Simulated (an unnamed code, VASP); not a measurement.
**Mg3Mn: VASP beside the unnamed code**

INCAR

```
SYSTEM = Mg3Mn
  PREC = Accurate
  ENCUT = 600
  EDIFF = 1E-6
  ISMEAR = -1
  SIGMA = 0.1
  LREAL = .False.
  LASPH = .True.
  NELM = 200
  ALGO = Normal
  ISIF = 2
  LWAVE = .False.
  LCHARG = .False.
  ISPIN = 2
  MAGMOM = 0 0 0 4
  LORBIT = 11
  LMAXMIX = 4
  GGA = LIBXC
  LIBXC1 = GGA_X_PBE_R
  LIBXC2 = GGA_C_PBE
  NBANDS = 22
  GGA_COMPAT = .False.
```

Contents of KPOINTS:

```
Automatic mesh
0
Gamma
  8 8 8
  0 0 0
```

Contents of POSCAR:

```
Mg3Mn
1.0
    4.2975710000      0.0107439275      0.0000000000
    0.0107439275      4.2975710000      0.0000000000
    0.0000000000      0.0000000000      4.2975710000
Mg Mn
3 1
Direct
    0.5000000000      0.5000000000      0.0000000000
    0.5000000000      0.0000000000      0.5000000000
    0.0000000000      0.5000000000      0.5000000000
    0.0000000000      0.0000000000      0.0000000000
```

Input for the unnamed code:

```yaml
crystal:
  lattice:
    - [4.297571, 0.010743927499999997, 0.0]
    - [0.010743927499999997, 4.297571, 0.0]
    - [0.0, 0.0, 4.297571]
  atoms:
    - { symbol: Mg, position: [0.5, 0.5, 0.0] }
    - { symbol: Mg, position: [0.5, 0.0, 0.5] }
    - { symbol: Mg, position: [0.0, 0.5, 0.5] }
    - { symbol: Mn, position: [0.0, 0.0, 0.0], spin: 4.0 }
basis:
  ecutwfc: 630.0
kpoints:
  mp_grid:
    grid: [8, 8, 8]
hamiltonian:
  xc:
    exchange: revpbe
    correlation: pbe
magnetization:
  spin_polarized: true
scf:
  max_iter: 150
  mixing:
    algorithm: msr1
    beta: 0.2
    ndim: 6
  occupations:
    method: fermi_dirac
    width: 0.1
```

Alike in both runs: task single point; functional revpbe exchange, pbe correlation; k mesh 8 × 8 × 8; occupations fermi-dirac, width 0.1 eV; collinear spin.

|  | VASP | unnamed code |
| --- | --- | --- |
| version | VASP 6.6.1 | unnamed code |
| potentials or method | VASP PAW PBE potentials, release 64 (Mg, Mn_pv), cutoff 600 eV | plane waves, PAW |
| valence electrons in the cell | 19 | 45 |

```csv
,VASP,unnamed code,unnamed code less VASP
net moment per atom (μB),0.90,0.90,+0.001
size of the moment on the site where the two differ most (μB),3.67,3.80,+0.129
```

VASP's potentials were made for PBE, not for revpbe exchange, pbe correlation. Site moments also hang on the region over which each program counts them. With one functional, cell and mesh, what is left measures potentials, basis and numerics. VASP's potentials hold 19 valence electrons a cell and the unnamed code's 45, so a difference there can come from the potentials and not from the codes.

Cost of the runs:

|  | VASP | unnamed code |
| --- | --- | --- |
| wall time | not given | 49 s |
| run on | 1 core | 1 thread |
| processor | Intel Xeon 6975P-C (Granite Rapids) | Arm Neoverse V2 |
| launch command | `mpirun -np 1 vasp_std > vasp.out` | not recorded |

Each time is that of a single run on a shared host, so it is rough. A run may also have computed things that aren't shown. The unnamed code was a development build.
